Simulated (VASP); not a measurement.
Wanted: the native input for a VASP 6.6.1 run.

* Task: single point
* Functional: PBE
* Dispersion: D3(BJ)
* Potentials or basis: VASP PAW PBE potentials, release 64 (H, Si, O)
* Cutoff: 520 eV
* k mesh: 2 × 2 × 1
* Occupations: gaussian, width 0.02 eV
* Spin: no spin polarisation
* Dipole correction: no
* Further INCAR settings: LREAL = Auto; ALGO = Normal; EDIFF = 1e-06; NBANDS = 57

The structure of Si16H8O lies in POSCAR:

```
Si16H8O
1.0
    7.6791800000      0.0000000000      0.0000000000
    3.8395900000      6.6503650000      0.0000000000
    0.0000000000      0.0000000000     17.8687650000
H Si O
8 16 1
Direct
    0.1666667000      0.1666667000      0.0559636000
    0.6666667000      0.1666667000      0.0559636000
    0.1666667000      0.6666667000      0.0559636000
    0.6666667000      0.6666667000      0.0559636000
    0.5028801415      0.0002683834      0.4400076845
   -0.0006353087      0.5004404463      0.4399770009
    0.5030639444      0.4967617392      0.4399621837
   -0.1090336145      0.0602603051      0.4771208023
    0.1666667000      0.1666667000      0.1399089000
    0.6666667000      0.1666667000      0.1399089000
    0.1666667000      0.6666667000      0.1399089000
    0.6666667000      0.6666667000      0.1399089000
   -0.1665707181      0.3331709238      0.1820778372
    0.3333722846      0.3333378015      0.1824151643
   -0.1665799907      0.8334305183      0.1821168970
    0.3331348341      0.8334185680      0.1825437388
   -0.1652221053      0.3324668911      0.3131069638
    0.3335440349      0.3332992828      0.3135538987
   -0.1652962929      0.8333394618      0.3131702520
    0.3351617533      0.8325504450      0.3139171385
    0.0023116293     -0.0008185370      0.3566314120
    0.5015589973     -0.0000992911      0.3558503976
    0.0001005046      0.5002340375      0.3558978062
    0.5016021055      0.4987088241      0.3557808170
    0.0179830421     -0.0087261190      0.4505711817
```

One way to write it, as run:

INCAR

```
SYSTEM = Si16H8O
ALGO = Normal ; EDIFF = 1E-6
ENCUT = 520 ; GGA = PE
ISIF = 2 ; ISMEAR = 0
IVDW = 12 ; LASPH = .True.
LCHARG = .False. ; LREAL = Auto
LWAVE = .False. ; NBANDS = 57
NELM = 60 ; PREC = Accurate
SIGMA = 0.02
```

KPOINTS

```
k-points
0
Gamma
  2 2 1
  0 0 0
```

Potentials or basis: VASP PAW PBE potentials, release 64 (H, Si, O).

The run is started by

```bash
$ cat potpaw_PBE.64/H/POTCAR potpaw_PBE.64/Si/POTCAR potpaw_PBE.64/O/POTCAR > POTCAR
$ mpirun -np 1 vasp_std > vasp.out
```

Results of the run:

```yaml
Largest_force: 0.114 eV/Å
Band_gap_on_the_k_mesh: 1.31 eV, direct
Dispersion_energy_per_atom: -0.158 eV
```

Caveat: the k points lie up to 0.47 Å⁻¹ apart.

Wall time 11 min on 1 thread of AMD EPYC 7R13 Processor (Zen 3), with other jobs on the host, peak memory 0.94 GiB.
